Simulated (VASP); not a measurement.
RbBr: electric field gradients with PBEsol

Crystal: RbBr.

```
Rb Br
1.0
    -0.06855    3.39323    3.39323
     3.39323   -0.06855    3.39323
     3.39323    3.39323   -0.06855
Rb Br
1 1
Direct
  0.00000 0.00000 0.00000
  0.50000 0.50000 0.50000
```

This cell differs from its parent crystal: equal xy, yz and zx shear strains of -2 %.

| Item | Value |
| --- | --- |
| Program | VASP 6.6.1 |
| Task | electric field gradients |
| Functional | PBEsol |
| Potentials or basis | VASP PAW PBE potentials, release 64 (Rb_sv, Br) |
| Cutoff | 520 eV |
| k mesh | 7 × 7 × 7 |
| Occupations | fermi-dirac, width 0.03 eV |
| Spin | no spin polarisation |
| Dipole correction | no |
| Further INCAR settings | ALGO = Normal; EDIFF = 1e-08; NBANDS = 15 |

```yaml
Pressure: 0.0 GPa
Band_gap_on_the_k_mesh: 4.18 eV
Largest_electric_field_gradient_by_atom: Rb +3.6; Br -4.7 V/Å²
```

Stress tensor (GPa, compression positive):
```
-0.03  0.08  0.08
 0.08 -0.03  0.08
 0.08  0.08 -0.03
```

Levels at points of the mesh, in eV from the valence-band top:
```tsv
k point	band 5	band 6	band 7	band 8	band 9	band 10	band 11	band 12
(0.00, 0.00, 0.00)	-8.48	-0.05	-0.05	0.00	4.18	7.09	7.09	7.34
```

Electric field gradients, principal values (V/Å²):
```
atom   least  middle  greatest (by size)
1 Rb  -1.814  -1.814               3.627
2 Br   2.363   2.363              -4.725
```

Wall time 56 s on 1 thread of Intel(R) Xeon(R) Platinum 8259CL CPU @ 2.50GHz (Skylake/Cascade Lake), with other jobs on the host, peak memory 0.23 GiB.

Caveat: the cell differs from its parent crystal (equal xy, yz and zx shear strains of -2 %); without QUAD_EFG the Cq values of the log hold for a quadrupole moment of 1 mb, not for the nuclei; the PAW data sets were made with another functional, which shifts forces and pressure a little. A k mesh can miss the band edges.
